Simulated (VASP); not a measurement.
# Hg in VASP: notebook, part 2 of 2

VASP 6.6.1.

## 4. Electric field gradients, LDA (equal xy, yz and zx shear strains of -1 %)

File INCAR:

```
SYSTEM = Hg
PREC = Accurate
ENCUT = 410
EDIFF = 1E-8
ISMEAR = -1
SIGMA = 0.03
LREAL = .False.
LASPH = .True.
NELM = 120
ALGO = Normal
ISIF = 2
LWAVE = .False.
LCHARG = .False.
GGA = CA
LEFG = .True.
NBANDS = 16
GGA_COMPAT = .False.
```

File KPOINTS:

```
Automatic mesh
0
Gamma
  12 12 12
  0 0 0
```

File POSCAR:

```
Hg
1.0
    1.7138363742      0.9789962263      2.2203559166
   -1.7461645364      0.9962962309      2.2376559211
   -0.0011818377     -2.0088024571      2.2439881623
Hg
1
Direct
    0.0000000000      0.0000000000      0.0000000000
```

Potentials or basis: VASP PAW LDA potentials, release 64 (Hg_sv_GW).

Started as:

```bash
cat potpaw_LDA.64/Hg_sv_GW/POTCAR > POTCAR
mpirun -np 1 vasp_std > vasp.out
```

OUTCAR:

```text
SYSTEM = Hg
   PREC = Accurate
   ENCUT = 410
   EDIFF = 1E-8
   ISMEAR = -1
   LREAL = .False.
   LASPH = .True.
   NELM = 120
   ISIF = 2
   GGA = CA

 ion  position               nearest neighbor table
   1  0.000  0.000  0.000-

  LATTYP: Found a triclinic cell.
 ALAT       =     3.0081224691
 B/A-ratio  =     1.1502481847
 C/A-ratio  =     1.0012132807
 COS(alpha) =     0.0007828305
 COS(beta)  =     0.3335594157
 COS(gamma) =     0.5858439138

  Lattice vectors:

 A1 = (  -1.7461645364,   0.9962962309,   2.2376559211)
 A2 = (  -3.4600009106,   0.0173000046,   0.0173000045)
 A3 = (  -0.0011818377,  -2.0088024571,   2.2439881623)

Analysis of symmetry for initial positions (statically):
=====================================================================
 Subroutine PRICEL returns:
 Original cell was already a primitive cell.

 Routine SETGRP: Setting up the symmetry group for a
 triclinic supercell.

 Subroutine GETGRP returns: Found  2 space group operations
 (whereof  2 operations were pure point group operations)
 out of a pool of  2 trial point group operations.

The static configuration has the point symmetry S_2 .

Analysis of symmetry for dynamics (positions and initial velocities):
=====================================================================
 Subroutine PRICEL returns:
 Original cell was already a primitive cell.

 Routine SETGRP: Setting up the symmetry group for a
 triclinic supercell.

 Subroutine GETGRP returns: Found  2 space group operations
 (whereof  2 operations were pure point group operations)
[... 150 lines left out ...]
 cond. band min:       5.8571711243   @ k =  -0.3333   0.4167   0.2500
 fundamental gap:      0.0090928089
 Fermi energy:         5.8506990224

 k-point     1 :       0.0000    0.0000    0.0000
  band No.  band energies     occupation
      1    -108.5863      2.00000
      2     -57.1904      2.00000
      3     -57.1858      2.00000
      4     -57.1847      2.00000
      5      -3.4416      2.00000
      6      -1.8456      2.00000
[... 433 lines left out ...]
      3     -57.1945      2.00000
      4     -57.1851      2.00000
      5      -2.1290      2.00000
      6      -1.4079      2.00000
[... 8 lines left out ...]
     15      22.3096      0.00000
     16      25.2531      0.00000

 [... further k-points ...]

------------------------ aborting loop because EDIFF is reached ----------------------------------------

  FORCE on cell =-STRESS in cart. coord.  units (eV):
  Direction    XX          YY          ZZ          XY          YZ          ZX
  --------------------------------------------------------------------------------------
  -------------------------------------------------------------------------------------
  Total       -0.5878408     -0.6009283     -0.7516783     -0.0063824     -0.0068848     -0.0045428
  in kB      -40.6664978    -41.5718839    -52.0006800     -0.4415306     -0.4762852     -0.3142698
  external PRESSURE =     -44.7463539 kB  Pullay stress =       0.0000000 kB

 VOLUME and BASIS-vectors are now :
 -----------------------------------------------------------------------------
  energy-cutoff  :      410.00
  volume of cell :       23.16
      direct lattice vectors                 reciprocal lattice vectors
     1.713836374  0.978996226  2.220355917     0.290620177  0.169074835  0.151507666
    -1.746164536  0.996296231  2.237655921    -0.287443401  0.166169993  0.148602824
    -0.001181838 -2.008802457  2.243988162    -0.000927279 -0.332995330  0.147539578

 POSITION                                       TOTAL-FORCE (eV/Angst)
 -----------------------------------------------------------------------------------
      0.00000      0.00000      0.00000        -0.000000      0.000000      0.000000
 -----------------------------------------------------------------------------------
    total drift:                               -0.000000     -0.000000      0.000000

  FREE ENERGIE OF THE ION-ELECTRON SYSTEM (eV)
  ---------------------------------------------------
  free  energy   TOTEN  =        -0.9597983074 eV

  energy  without entropy=       -0.9585959614  energy(sigma->0) =       -0.95919713

 Electric field gradients (V/A^2)
---------------------------------------------------------------------
 ion       V_xx      V_yy      V_zz      V_xy      V_xz      V_yz
---------------------------------------------------------------------
   1      63.097    73.313  -136.410    -5.714   -10.882    -5.213
---------------------------------------------------------------------

 Electric field gradients after diagonalization (V/A^2)
 (convention: |V_zz| > |V_xx| > |V_yy|)
----------------------------------------------------------------------
 ion       V_xx      V_yy      V_zz     asymmetry (V_yy - V_xx)/ V_zz
----------------------------------------------------------------------
   1      75.870    61.276  -137.146       0.106
----------------------------------------------------------------------

           NMR quadrupolar parameters

 Cq : quadrupolar parameter    Cq=e*Q*V_zz/h
 eta: asymmetry parameters     (V_yy - V_xx)/ V_zz
 Q  : nuclear electric quadrupole moment in mb (millibarn)
----------------------------------------------------------------------
 ion       Cq(MHz)       eta       Q (mb)
----------------------------------------------------------------------
   1      -0.332       0.106       1.000
----------------------------------------------------------------------
```

OSZICAR:

```text
N       E                     dE             d eps       ncg     rms          rms(c)
DAV:   1     0.245785254582E+03    0.24579E+03   -0.11156E+04 29608   0.142E+03
DAV:   2     0.126372291076E+02   -0.23315E+03   -0.21753E+03 28264   0.559E+02
DAV:   3    -0.601507419804E+00   -0.13239E+02   -0.13188E+02 39920   0.123E+02
DAV:   4    -0.100989287751E+01   -0.40839E+00   -0.40836E+00 30856   0.249E+01
DAV:   5    -0.102721537710E+01   -0.17322E-01   -0.17322E-01 41480   0.459E+00    0.249E+01
DAV:   6    -0.967461828917E+00    0.59754E-01   -0.11911E-01 42880   0.607E+00    0.144E+01
DAV:   7    -0.960351010506E+00    0.71108E-02   -0.17892E-02 45840   0.156E+00    0.123E+00
DAV:   8    -0.959812025156E+00    0.53899E-03   -0.24236E-03 39728   0.108E+00    0.860E-02
DAV:   9    -0.959798759341E+00    0.13266E-04   -0.68128E-05 34520   0.110E-01    0.119E-02
DAV:  10    -0.959798273683E+00    0.48566E-06   -0.40249E-06 39152   0.465E-02    0.220E-03
DAV:  11    -0.959798309481E+00   -0.35798E-07   -0.93711E-08 36584   0.634E-03    0.130E-03
DAV:  12    -0.959798307355E+00    0.21264E-08   -0.63672E-09 26240   0.185E-03
   1 F= -.95979831E+00 E0= -.95919713E+00  d E =-.120235E-02
```

stdout:

```text
POSCAR found type information on POSCAR Hg
 POSCAR found :  1 types and       1 ions
 scaLAPACK will be used
 LDA part: xc-table for (Slater(with rela. corr.)+CA(PZ))
 , standard interpolation
 POSCAR, INCAR and KPOINTS ok, starting setup
 FFT: planning ... GRIDC
 FFT: planning ... GRID_SOFT
 FFT: planning ... GRID
 WAVECAR not read
 entering main loop
ion   1
     0.0000680     0.0627008     0.0642890     1.2298045     0.1316809     0.0617229
     0.0000937     0.0627008     0.0642890     1.2298045     0.1316809     0.0617229
     0.0001290     0.0627008     0.0642890     1.2298044     0.1316809     0.0617229
     0.0001777     0.0627008     0.0642890     1.2298042     0.1316808     0.0617229

     0.0000680     5.2704851     4.8096006   108.6987314    10.0306554     4.7061102
     0.0000937     5.2641617     4.8032073   108.5795848    10.0187331     4.7013197
     0.0001290     5.2544784     4.7933875   108.3972966    10.0004561     4.6940025
     0.0001777     5.2397145     4.7783710   108.1196124     9.9725595     4.6828742
```

Run time: 2.3 min. Hardware: 1 thread of Intel Xeon Platinum 8259CL at 2.50GHz (Skylake/Cascade Lake), shared host; peak memory 0.36 GiB.

What came out:

```
Free energy                             : -0.9598 eV
Pressure                                : -4.5 GPa
Band gap on the k mesh                  : zero (bands 10 and 11 overlap by 3.33 eV)
Largest electric field gradient by atom : Hg -137.1 V/Å²
```

Electric field gradients, principal values (V/Å²):
| atom | least | middle | greatest (by size) |
| --- | --- | --- | --- |
| 1 Hg | 61.276 | 75.870 | -137.146 |

Caveat: the cell differs from its parent crystal (equal xy, yz and zx shear strains of -1 %); the cell stands under tension; without QUAD_EFG the Cq values of the log hold for a quadrupole moment of 1 mb, not for the nuclei; spin-orbit coupling is left out, which moves the levels of the heavy elements.

## 5. Summary

```csv
potentials or basis,cell,cutoff (eV),gap on the mesh (eV),pressure (GPa)
"VASP PAW LDA potentials, release 64 (Hg)","a = 2.936 Å, angles 70.5°, 1 atom",400,none,2.6
"VASP PAW LDA potentials, release 64 (Hg)","a = 3.036 Å, angles 70.5°, 1 atom",400,none,-2.6
"VASP PAW LDA potentials, release 64 (Hg_sv_GW)","a = 2.971, b = 3.008, c = 3.012 Å, angles 70.5, 70.3, 70.7°, 1 atom",410,none,-4.5
```

Alike in all rows: task electric field gradients; level LDA; no spin polarisation; k mesh 12 × 12 × 12; smearing fermi-dirac 0.03 eV.

Caveats: spin-orbit coupling is left out, which moves the levels of the heavy elements; the cell stands under tension (at least some runs).

Total energies depend on the potentials used, so only differences within one code and one set of settings carry meaning.

The gap in the log of VASP goes by the Fermi energy; the results here count the filled bands.